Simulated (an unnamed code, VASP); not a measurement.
## Two plane-wave programs on Co

The input INCAR:

```
SYSTEM = Co
ALGO = Normal ; EDIFF = 1E-6
ENCUT = 520 ; ISIF = 2
ISMEAR = -1 ; ISPIN = 2
LASPH = .True. ; LCHARG = .True.
LELF = .True. ; LMAXMIX = 4
LORBIT = 11 ; LREAL = .False.
LVHAR = .True. ; LWAVE = .False.
MAGMOM = 1.546 ; NBANDS = 14
NELM = 150 ; PREC = Accurate
SIGMA = 0.05
```

The input KPOINTS:

```
k-points
0
Gamma
  16 16 16
  0 0 0
```

POSCAR

```
Co
1.0
    2.2847528438      0.0000000000      0.0000000000
    0.0000000000      2.2847528438      0.0000000000
    0.0000000000      0.0000000000      2.2847528438
Co
1
Direct
    0.0000000000      0.0000000000      0.0000000000
```

Input for the unnamed code:

```yaml
crystal:
  lattice:
    - [2.2847528438, 0.0, 0.0]
    - [0.0, 2.2847528438, 0.0]
    - [0.0, 0.0, 2.2847528438]
  atoms:
    - { symbol: Co, position: [0.0, 0.0, 0.0], spin: 1.546 }
hamiltonian:
  xc: lda
  pseudopotentials:
    kind: paw
    paw:
      Co: "pseudopotentials/Co.paw"
basis:
  ecutwfc: 420
  fft_grid_basis: typed
kpoints:
  mp_grid: { grid: [16, 16, 16], shift: [0, 0, 0] }
magnetization:
  spin_polarized: true
scf:
  occupations: { method: fermi_dirac, width: 0.05 }
  lower_state_search: "off"
output:
  stress: true
  write_density: true
  write_potential: true
  elf: true
  volumetric_format: npy
```

Alike in both runs: task single point; functional LDA; k mesh 16 × 16 × 16; occupations fermi-dirac, width 0.05 eV; collinear spin.

|  | VASP | unnamed code |
| --- | --- | --- |
| version | VASP 6.6.1 | unnamed code |
| potentials or method | VASP PAW LDA potentials, release 64 (Co), cutoff 520 eV | plane waves (420 eV) with PAW, scalar-relativistic |
| valence electrons in the cell | 9 | 17 |

VASP gave:

```
pressure (GPa)                                                : -7.7
net moment per atom (μB)                                      : 1.56
size of the moment on the site where the two differ most (μB) : 1.55
```

Problem. Which values does the unnamed code return?

Solution. Pressure (GPa): -6.2; net moment per atom (μB): 1.63; size of the moment on the site where the two differ most (μB): 1.62.

LDA's correlation is that of Perdew and Zunger in VASP and of Perdew and Wang (1992) in the unnamed code. Site moments also hang on the region over which each program counts them. VASP's potentials hold 9 valence electrons a cell and the unnamed code's 17, so a difference there can come from the potentials and not from the codes.

Run times:

|  | unnamed code | VASP |
| --- | --- | --- |
| wall time | 2.9 s | not given |
| run on | 2 threads | 1 core |
| processor | Arm Neoverse V2 | Intel Xeon Platinum 8259CL (Skylake/Cascade Lake) |
| launch command | not recorded | `mpirun -np 1 vasp_std > vasp.out` |

Each time is that of a single run on a shared host, so it is rough. A run may also have computed things that aren't shown. The unnamed code was a development build.
